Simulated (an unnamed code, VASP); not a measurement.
## One calculation of SiW6, two programs

File INCAR:

```
ALGO = Normal
DIPOL = 0.5 0.5 0.320
EDIFF = 1E-6
ENCUT = 520
GGA = PE
IDIPOL = 3
ISIF = 2
ISMEAR = 0
IVDW = 12
LASPH = True
LCHARG = True
LDIPOL = True
LELF = True
LREAL = False
LVACPOTAV = True
LVHAR = True
LWAVE = False
NBANDS = 53
NELM = 60
PREC = Accurate
SIGMA = 0.1
```

The input KPOINTS:

```
k-points
0
Gamma
  6 6 1
```

POSCAR

```
SiW6
1.0
    4.4682526324      0.0000000000      0.0000000000
   -2.2341263162      3.8696202902      0.0000000000
    0.0000000000      0.0000000000     21.7259061349
W Si
6 1
Direct
    0.6666666667      0.3333333333      0.1841119986
    0.3333333333      0.6666666667      0.2260931360
    0.0000000000      0.0000000000      0.2680742733
    0.6666666667      0.3333333333      0.3070897866
    0.3333333333      0.6666666667      0.3466976876
    0.0000000000      0.0000000000      0.3832248047
    0.6666666667      0.3333333333      0.5259116036
```

Input for the unnamed code:

```yaml
crystal:
  lattice:
    - [4.4682526324, 0.0, 0.0]
    - [-2.2341263162, 3.8696202902, 0.0]
    - [0.0, 0.0, 21.7259061349]
  atoms:
    - { symbol: W, position: [0.6666666667, 0.3333333333, 0.1841119986] }
    - { symbol: W, position: [0.3333333333, 0.6666666667, 0.226093136] }
    - { symbol: W, position: [0.0, 0.0, 0.2680742733] }
    - { symbol: W, position: [0.6666666667, 0.3333333333, 0.3070897866] }
    - { symbol: W, position: [0.3333333333, 0.6666666667, 0.3466976876] }
    - { symbol: W, position: [0.0, 0.0, 0.3832248047] }
    - { symbol: Si, position: [0.6666666667, 0.3333333333, 0.5259116036] }
basis:
  ecutwfc: 420
kpoints:
  mp_grid: { grid: [6, 6, 1] }
hamiltonian:
  xc: pbe
  pseudopotentials: { kind: paw, paw: { folder: soft_1 } }
  dispersion: d3bj
scf:
  occupations: { method: gaussian, width: 0.1 }
output:
  forces: true
  eigenvalues: true
efield:
  axis: 3
  dipole_correction: true
  ramp_width: 0.04
```

Alike in both runs: task single point; functional PBE; dispersion D3(BJ); k mesh 6 × 6 × 1; occupations gaussian, width 0.1 eV; no spin polarisation.

|  | VASP | unnamed code |
| --- | --- | --- |
| version | VASP 6.6.1 | unnamed code |
| potentials or method | VASP PAW PBE potentials, release 64 (W_sv, Si) | scalar-relativistic, plane waves, PAW |
| plane-wave cutoff (eV) | 520 | 420 |
| valence electrons in the cell | 88 | 88 |

The unnamed code gave:

- gap on the k mesh at the Fermi level (eV): 0.04
- least direct gap on the mesh (eV): 0.15
- rms of the force components (eV/Å): 1.671

Question: Which values does VASP return?

Answer: gap on the k mesh at the Fermi level (eV): 0.04; least direct gap on the mesh (eV): 0.15; rms of the force components (eV/Å): 1.682.

Atom by atom the forces differ by 0.021 eV/Å (rms over components). The unnamed code's warnings: dispersion switch in reach, vacuum below fermi.

Spin-orbit coupling is off throughout.

Run times:

- unnamed code: 67 s of wall time on 1 thread of an Arm Neoverse N1, started by `dft run input.yaml --threads 1 --pin off --max-ram 3072MiB --backend cpu --events-out ev --progress --plain --runs-dir out`.

Each time is that of a single run on a shared host, so it is rough. A time includes anything else that the run computed. The unnamed code was a development build.
